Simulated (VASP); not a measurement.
Te2W, 3 atoms in the cell. The cell holds a slab with vacuum, 3 atoms: a = 3.510 Å, b = 3.510 Å, c = 24.720 Å, α = 90.00°, β = 90.00°, γ = 120.00°. 

* Program: VASP 6.6.1
* Task: single point
* Functional: PBEsol
* Dispersion: D3(BJ)
* Potentials or basis: VASP PAW PBE potentials, release 64 (Te, W_sv)
* Cutoff: 400 eV
* k mesh: 12 × 12 × 1
* Occupations: gaussian, width 0.04 eV
* Spin: no spin polarisation
* Dipole correction: yes
* Further INCAR settings: ALGO = Normal; EDIFF = 1e-06; NBANDS = 20; NELMDL = -8

Potentials or basis: VASP PAW PBE potentials, release 64 (Te, W_sv).

Command:

```sh
$ cat potpaw_PBE.64/Te/POTCAR potpaw_PBE.64/W_sv/POTCAR > POTCAR
$ mpirun -np 1 vasp_std > vasp.out
```

Hardware: 1 thread of Intel Xeon 8481C, on a shared host.

**Question.** Estimate the wall time of this run.

**Answer.** Wall time 88 s on 1 thread of Intel Xeon 8481C, on a shared host, peak memory 0.31 GiB. Counts: scf iterations 26, k points 19.
